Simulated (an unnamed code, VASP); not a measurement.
AgBr in VASP and in the unnamed code

```
Ag Br
1.0
     0.00000    2.88605    2.94377
     2.88605    0.00000    2.94377
     2.88605    2.88605    0.00000
Ag Br
1 1
Direct
  0.50000 0.50000 0.50000
  0.00000 0.00000 0.00000
```

Change from the starting cell: zz strain of +2 %, crystal datasets.

Alike in both runs: task electric field gradients; functional PBEsol; k mesh 7 × 7 × 7; occupations fermi-dirac, width 0.02 eV; no spin polarisation.

|  | VASP | unnamed code |
| --- | --- | --- |
| version | VASP 6.6.1 | unnamed code |
| potentials or method | VASP PAW PBE potentials, release 64 (Ag, Br), cutoff 400 eV | all-electron PAW with datasets made for the crystal, scalar-relativistic |

VASP gave:

| Item | Value |
| --- | --- |
| pressure (GPa) | -3.2 |
| traceless stress, the component that is largest in VASP (GPa) | -0.20 |
| size of Vzz on the site where it differs most (V/Å²) | 10.4 |

Estimate the unnamed code's values.

pressure (GPa): -3.0; traceless stress, the component that is largest in VASP (GPa): -0.20; size of Vzz on the site where it differs most (V/Å²): 8.4.

VASP's potentials were made for PBE, not for PBEsol. The unnamed code ran all-electron here, and VASP with PAW potentials.

How long it took:

- unnamed code: 4.3 s of wall time on 1 thread of an Arm Neoverse V2, started by `dft run input.yaml --threads 1 --pin off --max-ram 3072MiB --backend cpu --events-out ev --progress --plain --runs-dir out`.

Each run was timed once on a host shared with other jobs, which can slow it. A run may also have computed things that aren't shown. The unnamed code was a development build. These times show the scale of the cost.
